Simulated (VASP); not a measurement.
# CF4 (C2/c) in VASP: single point with r2SCAN+D3(BJ)

Aim: the single point of CF4 with r2SCAN+D3(BJ).

Program: VASP 6.6.1. These are calculated values, not measurements. Logs are shortened: lines on timing, memory, paths and dates and some standing lists are left out, and cuts for length are marked.

### 1 The cell of the first run

Symmetry: C2/c, No. 15, monoclinic system. The conventional cell has a = 8.340 Å, b = 4.222 Å, c = 8.287 Å, α = 90.00°, β = 119.87°, γ = 90.00°. Within 1.8 Å of C (site symmetry 2) lie 4 F at 1.32 Å. Within 1.8 Å of F (site symmetry 1) lie 1 C at 1.32 Å. F (site symmetry 1) has 1 C at 1.32 Å within 1.8 Å.

### 2 Single point, r2SCAN+D3(BJ)

Input file POSCAR:

```
CF4
1.0
    4.1698668718     -2.1111526471     -0.0341700669
    4.1698668718      2.1111526471     -0.0341700669
   -4.1544348399      0.0000000000      7.2204315427
C F
2 8
Direct
    0.4344205886      0.5655794114      0.7500000000
    0.5655794114      0.4344205886      0.2500000000
    0.2178900189      0.7115474222      0.6060354168
    0.2884525778      0.7821099811      0.8939645832
    0.7821099811      0.2884525778      0.3939645832
    0.7115474222      0.2178900189      0.1060354168
    0.4692412850      0.2385805351      0.7062896125
    0.7614194649      0.5307587150      0.7937103875
    0.5307587150      0.7614194649      0.2937103875
    0.2385805351      0.4692412850      0.2062896125
```

Input file INCAR.step1:

```
PREC = Accurate
ENCUT = 520
ISMEAR = 0
SIGMA = 0.02
LREAL = F
LASPH = T
NELM = 100
NBANDS = 43
GGA = PE
ALGO = Normal
EDIFF = 1E-4
LWAVE = T
LCHARG = F
```

Input file INCAR.step2:

```
PREC = Accurate
ENCUT = 520
EDIFF = 1E-6
ISMEAR = 0
SIGMA = 0.02
LREAL = F
LASPH = T
NELM = 100
ALGO = Normal
ISIF = 2
LWAVE = F
LCHARG = F
METAGGA = R2SCAN
LMIXTAU = T
IVDW = 12
VDW_S6 = 1.0
VDW_S8 = 0.78981345
VDW_A1 = 0.49484001
VDW_A2 = 5.73083694
NBANDS = 43
ISTART = 1
```

Input file KPOINTS:

```
Automatic mesh
0
Gamma
  6 6 4
```

Potentials or basis: VASP PAW PBE potentials, release 64 (C, F).

Run with:

```sh
> cat potpaw_PBE.64/C/POTCAR potpaw_PBE.64/F/POTCAR > POTCAR
> cp INCAR.step1 INCAR
> mpirun -np 1 vasp_std > vasp.out
> cp INCAR.step2 INCAR
> mpirun -np 1 vasp_std > vasp.out
```

OUTCAR:

```text
PREC = Accurate
   ENCUT = 520
   EDIFF = 1E-6
   ISMEAR = 0
   LREAL = F
   LASPH = T
   NELM = 100
   ISIF = 2
   METAGGA = R2SCAN
   IVDW = 12
   ISTART = 1
 IVDW          = 12

 ion  position               nearest neighbor table
   1  0.434  0.566  0.750-   7 1.32   8 1.32   3 1.32   4 1.32
   2  0.566  0.434  0.250-   9 1.32  10 1.32   5 1.32   6 1.32
   3  0.218  0.712  0.606-   1 1.32
   4  0.288  0.782  0.894-   1 1.32
   5  0.782  0.288  0.394-   2 1.32
   6  0.712  0.218  0.106-   2 1.32
   7  0.469  0.239  0.706-   1 1.32
   8  0.761  0.531  0.794-   1 1.32
   9  0.531  0.761  0.294-   2 1.32
  10  0.239  0.469  0.206-   2 1.32

  Warning from LATTYP: Got some problem with cell dimensions!
  Tried to take original basis but could not verify dimensions!
  LATTYP: Found a base centered monoclinic cell.
 ALAT       =     8.3400137463
 B/A-ratio  =     0.5062707836
 C/A-ratio  =     0.9936056052
 COS(beta)  =    -0.4979738798

  Lattice vectors:

 A1 = (  -4.1698668718,   2.1111526471,   0.0341700669)
 A2 = (  -4.1698668718,  -2.1111526471,   0.0341700669)
 A3 = (   4.1852989037,   0.0000000000,   7.1520914089)

Analysis of symmetry for initial positions (statically):
=====================================================================
 Subroutine PRICEL returns:
 Original cell was already a primitive cell.

 Routine SETGRP: Setting up the symmetry group for a
 base centered monoclinic supercell.

 Subroutine GETGRP returns: Found  4 space group operations
 (whereof  2 operations were pure point group operations)
 out of a pool of  4 trial point group operations.

The static configuration has the point symmetry S_2 .
 The point group associated with its full space group is C_2h.

Analysis of symmetry for dynamics (positions and initial velocities):
=====================================================================
 Subroutine PRICEL returns:
 Original cell was already a primitive cell.

 Routine SETGRP: Setting up the symmetry group for a
 base centered monoclinic supercell.

 Subroutine GETGRP returns: Found  4 space group operations
 (whereof  2 operations were pure point group operations)
 out of a pool of  4 trial point group operations.

The dynamic configuration has the point symmetry S_2 .
 The point group associated with its full space group is C_2h.

 Subroutine INISYM returns: Found  4 space group operations
 (whereof  2 operations are pure point group operations),
 and found     1 'primitive' translations

----------------------------------------------------------------------------------------

                                     Primitive cell

  volume of cell :     126.5268

  direct lattice vectors                    reciprocal lattice vectors
     4.169866872 -2.111152647 -0.034170067     0.120475937 -0.236837446  0.069318492
     4.169866872  2.111152647 -0.034170067     0.120475937  0.236837446  0.069318492
    -4.154434840  0.000000000  7.220431543     0.001140284  0.000000000  0.139151965

  length of vectors
     4.673962219  4.673962219  8.330303746     0.274611508  0.274611508  0.139156637

  position of ions in fractional coordinates (direct lattice)
     0.434420589  0.565579411  0.750000000
     0.565579411  0.434420589  0.250000000
     0.217890019  0.711547422  0.606035417
     0.288452578  0.782109981  0.893964583
     0.782109981  0.288452578  0.393964583
     0.711547422  0.217890019  0.106035417
     0.469241285  0.238580535  0.706289613
     0.761419465  0.530758715  0.793710387
     0.530758715  0.761419465  0.293710387
     0.238580535  0.469241285  0.206289613

  ion indices of the primitive-cell ions
   primitive index   ion index
                 1           1
                 2           2
                 3           3
                 4           4
                 5           5
                 6           6
                 7           7
                 8           8
                 9           9
                10          10

----------------------------------------------------------------------------------------

 KPOINTS: Automatic mesh

Automatic generation of k-mesh.
 Grid dimensions read from file:
 generate k-points for:    6    6    4

 Generating k-lattice:

  Cartesian coordinates                     Fractional coordinates (reciprocal lattice)
     0.020079323 -0.039472908  0.011553082     0.166666667  0.000000000  0.000000000
     0.020079323  0.039472908  0.011553082     0.000000000  0.166666667  0.000000000
     0.000285071  0.000000000  0.034787991    -0.000000000 -0.000000000  0.250000000

  Length of vectors
     0.045768585  0.045768585  0.034789159

  Shift w.r.t. Gamma in fractional coordinates (k-lattice)
     0.000000000  0.000000000  0.000000000

 Subroutine IBZKPT returns following result:
 ===========================================

 Found     47 irreducible k-points:

 Following reciprocal coordinates:
            Coordinates               Weight
  0.000000  0.000000  0.000000      1.000000
  0.166667  0.000000  0.000000      4.000000
  0.333333 -0.000000  0.000000      4.000000
  0.500000  0.000000  0.000000      2.000000
  0.166667  0.166667  0.000000      2.000000
  0.333333  0.166667  0.000000      4.000000
[... 16 lines left out ...]
 -0.333333  0.166667  0.250000      4.000000
 -0.166667  0.166667  0.250000      4.000000
 [... further k-points ...]
   k-points           NKPTS =     47   k-points in BZ     NKDIM =     47   number of bands    NBANDS=     43
   number of dos      NEDOS =    301   number of ions     NIONS =     10
   total plane-waves  NPLWV =  82944
   dimension x,y,z NGX =    36 NGY =   36 NGZ =   64
   dimension x,y,z NGXF=    72 NGYF=   72 NGZF=  128
   ions per type =               2   8
   NGX,Y,Z   is equivalent  to a cutoff of  12.80, 12.80, 12.77 a.u.
   NGXF,Y,Z  is equivalent  to a cutoff of  25.61, 25.61, 25.54 a.u.
 SYSTEM =  unknown system
   PREC   = accura    normal or accurate (medium, high low for compatibility)
   ISTART =      1    job   : 0-new  1-cont  2-samecut
   ICHARG =      0    charge: 1-file 2-atom 10-const
   ISPIN  =      1    spin polarized calculation?
   LNONCOLLINEAR =      F non collinear calculations
   LSORBIT =      F    spin-orbit coupling
   LASPH  =      T    aspherical Exc in radial PAW
   ENCUT  =  520.0 eV  38.22 Ry    6.18 a.u.   8.69  8.69 15.49*2*pi/ulx,y,z
   NELM   =    100;   NELMIN=  2; NELMDL=  0     # of ELM steps
   EDIFF  = 0.1E-05   stopping-criterion for ELM
   LREAL  =      F    real-space projection
   EDIFFG = 0.1E-04   stopping-criterion for IOM
   NSW    =      0    number of steps for IOM
   IBRION =     -1    ionic relax: 0-MD 1-quasi-New 2-CG
   NFREE  =      0    steps in history (QN), initial steepest desc. (CG)
   ISIF   =      2    stress and relaxation
   ISYM   =      2    0-nonsym 1-usesym 2-fastsym
   POTIM  = 0.5000    time-step for ionic-motion
   TEBEG  =    0.0;   TEEND  =   0.0 temperature during run
   PSTRESS=    0.0 pullay stress
   NELECT =      64.0000    total number of electrons
   NUPDOWN=      -1.0000    fix difference up-down
   EMIN   =  10.00;   EMAX   =-10.00  energy-range for DOS
   EFERMI =   0.00;   METHOD = LEGACY
   ISMEAR =     0;   SIGMA  =   0.02  broadening in eV -4-tet -1-fermi 0-gaus
   EFERMI_NEDOS =   21; number of points for ismear=-14 and -15
   IALGO  =     38    algorithm
   IMIX   =      4    mixing-type and parameters
     AMIX     =   0.40;   BMIX     =  1.00
     AMIX_MAG =   1.60;   BMIX_MAG =  1.00
  volume/ion in A,a.u.               =      12.65        85.38
  Fermi-wavevector in a.u.,A,eV,Ry     =   1.304390  2.464939 23.149391  1.701432
  Thomas-Fermi vector in A             =   2.435329
   LORBIT       =      0    0 simple, 1 ext, 2 COOP (PROOUT), +10 PAW based schemes
   METAGGA = R2SCAN    functional components
   LHFCALC =     F    Hartree Fock is set to
   AEXX    =    0.0000 exact exchange contribution
   IVDW    =    12    specifies the selected vdW correction
   LEPSILON=     F    determine dielectric tensor
   LRPA    =     F    only Hartree local field effects (RPA)
 non-spin polarized calculation
 Gauss-broadening in eV      SIGMA  =   0.02
  energy-cutoff  :      520.00
  volume of cell :      126.53
 maximum number of plane-waves:      3426
   NGX = 17   NGY = 17   NGZ = 31

 number of electron      64.0000036 magnetization

 Free energy of the ion-electron system (eV)
  ---------------------------------------------------
  ext. energy  EPLUGINS =         0.00000000
  ---------------------------------------------------
  free energy    TOTEN  =       -63.79783430 eV

  energy without entropy =      -63.79783430  energy(sigma->0) =      -63.79783430

 E-fermi :  -5.0831     XC(G=0):  -8.7140

 val. band max:       -5.2628724634   @ k =   0.5000   0.0000   0.2500
 cond. band min:       5.1938754297   @ k =   0.0000   0.0000   0.0000
 fundamental gap:     10.4567478932
 Fermi energy:        -5.0831282828

 k-point     1 :       0.0000    0.0000    0.0000
  band No.  band energies     occupation
      1     -31.2353      2.00000
      2     -31.1600      2.00000
      3     -28.1267      2.00000
      4     -28.0397      2.00000
      5     -28.0396      2.00000
      6     -28.0373      2.00000
[... 35 lines left out ...]
     42      10.7140      0.00000
     43      10.9891      0.00000

 k-point     2 :       0.1667    0.0000    0.0000
  band No.  band energies     occupation
      1     -31.2177      2.00000
      2     -31.1520      2.00000
      3     -28.1176      2.00000
      4     -28.0613      2.00000
      5     -28.0476      2.00000
      6     -28.0454      2.00000
[... 1004 lines left out ...]
 k-point    24 :      -0.1667    0.1667    0.2500
  band No.  band energies     occupation
      1     -31.1824      2.00000
      2     -31.1438      2.00000
      3     -28.0997      2.00000
      4     -28.0929      2.00000
      5     -28.0713      2.00000
      6     -28.0614      2.00000
[... 35 lines left out ...]
     42      10.4942      0.00000
     43      11.1583      0.00000

 [... further k-points ...]

------------------------ aborting loop because EDIFF is reached ----------------------------------------

 Edisp (eV)   -0.21576

 E8    (eV) :    -0.0360

  FORCE on cell =-STRESS in cart. coord.  units (eV):
  Direction    XX          YY          ZZ          XY          YZ          ZX
  --------------------------------------------------------------------------------------
  -------------------------------------------------------------------------------------
  Total       1.60119     1.60244     1.62054     0.00000     0.00000     0.00036
  in kB      20.27549    20.29125    20.52045     0.00000     0.00000     0.00457
  external pressure =       20.36 kB  Pullay stress =        0.00 kB

 VOLUME and BASIS-vectors are now :
 -----------------------------------------------------------------------------
  energy-cutoff  :      520.00
  volume of cell :      126.53
      direct lattice vectors                 reciprocal lattice vectors
     4.169866872 -2.111152647 -0.034170067     0.120475937 -0.236837446  0.069318492
     4.169866872  2.111152647 -0.034170067     0.120475937  0.236837446  0.069318492
    -4.154434840  0.000000000  7.220431543     0.001140284  0.000000000  0.139151965

 POSITION                                       TOTAL-FORCE (eV/Angst)
 -----------------------------------------------------------------------------------
      1.05404      0.27690      5.38115        -0.000000     -0.005999     -0.000000
      3.13126     -0.27690      1.77094        -0.000000      0.005999     -0.000000
      1.35790      1.04219      4.34408         0.133940      0.336011     -0.456477
      0.75019      1.04219      6.41823        -0.133940      0.336011      0.456477
      2.82740     -1.04219      2.80801        -0.133940     -0.336011      0.456477
      3.43511     -1.04219      0.73386         0.133940     -0.336011     -0.456477
      0.01729     -0.48696      5.07553        -0.454609     -0.335018     -0.132497
      2.09079     -0.48696      5.68678         0.454609     -0.335018      0.132497
      4.16801      0.48696      2.07656         0.454609      0.335018      0.132497
      2.09451      0.48696      1.46531        -0.454609      0.335018     -0.132497
 -----------------------------------------------------------------------------------
    total drift:                               -0.000000     -0.000000      0.000000

  FREE ENERGIE OF THE ION-ELECTRON SYSTEM (eV)
  ---------------------------------------------------
  free  energy   TOTEN  =       -64.0135986725 eV

  energy  without entropy=      -64.0135986725  energy(sigma->0) =      -64.01359867
```

Wall time 9.2 min (1 thread of Intel Xeon Platinum 8488C (Sapphire Rapids), shared host); peak memory 0.41 GiB.

What came out:

```yaml
Free_energy: -64.0136 eV
Pressure: 2.0 GPa
Largest_force: 0.582 eV/Å
Band_gap_on_the_k_mesh: 10.46 eV (least direct gap 10.52 eV)
Dispersion_energy_per_atom: -0.022 eV
```

Forces in eV/Å, atoms in the order of the input:
```
C    0.000 -0.006  0.000
C    0.000  0.006  0.000
F    0.134  0.336 -0.456
F   -0.134  0.336  0.456
F   -0.134 -0.336  0.456
F    0.134 -0.336 -0.456
F   -0.455 -0.335 -0.132
F    0.455 -0.335  0.132
F    0.455  0.335  0.132
F   -0.455  0.335 -0.132
```

Levels at points of the mesh, in eV from the valence-band top:
| k point | band 29 | band 30 | band 31 | band 32 | band 33 | band 34 | band 35 | band 36 |
| --- | --- | --- | --- | --- | --- | --- | --- | --- |
| (0.00, 0.00, 0.00) | -0.24 | -0.20 | -0.19 | -0.06 | 10.46 | 13.32 | 13.53 | 13.96 |
| (0.50, 0.00, 0.00) | -0.11 | -0.10 | 0.00 | 0.00 | 13.16 | 13.41 | 13.73 | 14.34 |
| (0.50, 0.50, 0.00) | -0.12 | -0.12 | -0.08 | -0.06 | 13.26 | 13.27 | 13.46 | 13.57 |
| (0.00, 0.00, 0.50) | -0.26 | -0.26 | -0.08 | -0.08 | 11.44 | 11.44 | 14.22 | 14.22 |
| (0.50, 0.00, 0.50) | -0.09 | -0.07 | -0.06 | 0.00 | 13.29 | 13.37 | 13.95 | 14.29 |
| (0.50, 0.50, 0.50) | -0.14 | -0.14 | -0.05 | -0.05 | 12.88 | 12.88 | 13.84 | 13.84 |

Caveat: the PAW data sets were made with another functional, which shifts forces and pressure a little.
